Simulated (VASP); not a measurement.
Write the native input for VASP 6.6.1 that does the following.

| Property | Result |
| --- | --- |
| Task | single point |
| Functional | PBE |
| Potentials or basis | VASP PAW PBE potentials, release 64 (Si, O) |
| Cutoff | 520 eV |
| k mesh | 4 × 2 × 2 |
| Occupations | fermi-dirac, width 0.112 eV |
| Spin | no spin polarisation |
| Dipole correction | no |
| Further INCAR settings | LREAL = Auto; ALGO = Normal; EDIFF = 1e-06; NBANDS = 82 |

The structure of SiO2 (Stishovite) lies in POSCAR:

```
SiO2
1.0
    4.1851894793      0.0000000000      0.0000000000
    0.0000000000      8.3703789585      0.0000000000
    0.0000000000      0.0000000000      5.3376791313
Si O
8 16
Direct
    0.0016766266     -0.0013624234      0.0069123675
    0.4815636209      0.2549325437      0.2411523751
    0.0301300576      0.0080533988      0.5108476798
    0.5181748666      0.2566493119      0.7601592191
    0.0121765096      0.5012718087     -0.0043286603
    0.5187674323      0.7358387273      0.2359669753
   -0.0072448333      0.5029429397      0.5072481754
    0.4870699427      0.7457429384      0.7310343885
    0.2914697186      0.1566594543      0.0099256622
    0.2060026205      0.4162776879      0.2470191571
    0.6943809867      0.3529895139     -0.0052854432
    0.7736607903      0.0971963162      0.2671009188
    0.3332114369      0.1426651058      0.5086180591
    0.2133984625      0.3956328640      0.7594152628
    0.7195430493      0.3515198075      0.4799393026
    0.8253568965      0.0973660815      0.7721812980
    0.2994046043      0.6487308432     -0.0182577479
    0.1654517683      0.9029993788      0.2564691444
    0.6791056926      0.8430789137     -0.0096534465
    0.7936324070      0.5915678399      0.2497482459
    0.2820823300      0.6437325032      0.4908337380
    0.2048920376      0.8978727292      0.7695648050
    0.6297944246      0.8616443814      0.4952772422
    0.8143346954      0.5929233341      0.7464268462
```

The input as run:

INCAR

```
SYSTEM = SiO2
ALGO = Normal ; EDIFF = 1E-6
ENCUT = 520 ; GGA = PE
ISIF = 2 ; ISMEAR = -1
LASPH = .TRUE. ; LCHARG = .FALSE.
LREAL = Auto ; LWAVE = .FALSE.
NBANDS = 82 ; NELM = 100
PREC = Accurate ; SIGMA = 0.112
```

KPOINTS

```
k-points
0
G
  4 2 2
  0 0 0
```

Potentials or basis: VASP PAW PBE potentials, release 64 (Si, O).

Command:

```sh
$ cat potpaw_PBE.64/Si/POTCAR potpaw_PBE.64/O/POTCAR > POTCAR
$ mpirun -np 1 vasp_std > vasp.out
```

Results of the run:

- Pressure: 14.2 GPa
- Largest force: 3.656 eV/Å
- Band gap on the k mesh: 5.08 eV, direct

Caveat: the k points lie up to 0.59 Å⁻¹ apart; forces of over 1 eV/Å act on the atoms, so gaps and moduli don't describe the material at rest.

It took 2.3 min on 1 thread of Intel(R) Xeon(R) Platinum 8488C (Sapphire Rapids), with other jobs on the host, peak memory 0.32 GiB.
